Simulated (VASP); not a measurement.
Here is a VASP 6.6.1 calculation.

POSCAR

```
Ir
1.0
    0.0000000000      1.9221825440      1.9221825440
    1.9221825440      0.0000000000      1.9221825440
    1.9221825440      1.9221825440      0.0000000000
Ir
1
Direct
    0.0000000000      0.0000000000      0.0000000000
```

File INCAR.step1:

```
SYSTEM = Ir
  ALGO = Normal
  EDIFF = 1E-5
  ENCUT = 550
  GGA = PE
  GGA_COMPAT = .False.
  ISMEAR = 0
  LASPH = .True.
  LCHARG = .False.
  LREAL = .False.
  LWAVE = .True.
  NBANDS = 10
  NELM = 120
  PREC = Accurate
  SIGMA = 0.05
```

Contents of INCAR.step2:

```
SYSTEM = Ir
  ALGO = Normal
  EDIFF = 1E-6
  ENCUT = 550
  GGA_COMPAT = .False.
  ISIF = 2
  ISMEAR = 0
  ISTART = 1
  LASPH = .True.
  LCHARG = .False.
  LMIXTAU = .True.
  LREAL = .False.
  LWAVE = .False.
  METAGGA = R2SCAN
  NBANDS = 10
  NELM = 120
  PREC = Accurate
  SIGMA = 0.05
```

The input KPOINTS:

```
k-points
0
Gamma
  18 18 18
  0 0 0
```

Potentials or basis: VASP PAW PBE potentials, release 64 (Ir).

Command:

```console
$ cat potpaw_PBE.64/Ir/POTCAR > POTCAR
$ cp INCAR.step1 INCAR
$ mpirun -np 1 vasp_std > vasp.out
$ cp INCAR.step2 INCAR
$ mpirun -np 1 vasp_std > vasp.out
```

Q: Estimate the band gap on the k mesh.

A: Zero (an odd number of electrons rules out a gap without spin polarisation).

Q: Predict the pressure.

A: 2.4 GPa.

Caveat: the PAW data sets were made with another functional, which shifts forces and pressure a little; spin-orbit coupling is left out, which moves the levels of the heavy elements.

Time and hardware: the r2SCAN single point behind this took 77 s of wall time on one MPI rank of Intel Xeon (Emerald Rapids). The host was shared with other jobs, which can slow a run.
